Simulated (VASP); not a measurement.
Wanted: the native input for a VASP 6.6.1 run.

```yaml
Task: single point
Functional: PBE
Potentials_or_basis: VASP PAW PBE potentials, release 64 (La, Ta_pv)
Cutoff: 520 eV
k_mesh: 4 × 4 × 6
Occupations: gaussian, width 0.2 eV
Spin: no spin polarisation
Dipole_correction: no
Further_INCAR_settings: ALGO = Normal; EDIFF = 1e-06; NBANDS = 24
```

The structure of La2Ta lies in POSCAR:

```
La2Ta
1.0
    5.4064950400      0.0000000000      0.0000000000
   -2.7032475200      4.6821620500      0.0000000000
    0.0000000000      0.0000000000      3.3076269800
La Ta
2 1
Direct
    0.0000000000      0.0000000000      0.5000000000
    0.3333333333      0.6666666667      0.0000000000
    0.6666666667      0.3333333333      0.5000000000
```

The cell was generated, and may not be a known phase.

The input as run:

INCAR

```
SYSTEM = La2Ta
PREC = Accurate ; ENCUT = 520
EDIFF = 1E-6 ; ISMEAR = 0
SIGMA = 0.2 ; LREAL = .False.
LASPH = .True. ; NELM = 100
ALGO = Normal ; ISIF = 2
LWAVE = .False. ; LCHARG = .True.
GGA = PE ; LELF = .True.
LVHAR = .True. ; NBANDS = 24
```

KPOINTS

```
Automatic mesh
0
Gamma
  4 4 6
  0 0 0
```

Potentials or basis: VASP PAW PBE potentials, release 64 (La, Ta_pv).

The run is started by

```console
$ cat potpaw_PBE.64/La/POTCAR potpaw_PBE.64/Ta_pv/POTCAR > POTCAR
$ mpirun -np 1 vasp_std > vasp.out
```

It gave:

* Pressure: 0.2 GPa
* Band gap on the k mesh: zero (an odd number of electrons rules out a gap without spin polarisation)

Caveat: spin-orbit coupling is left out, which moves the levels of the heavy elements.

Run time: 30 s on 1 thread of Intel(R) Xeon(R) Platinum 8488C (Sapphire Rapids), on a shared host, peak memory 0.22 GiB.
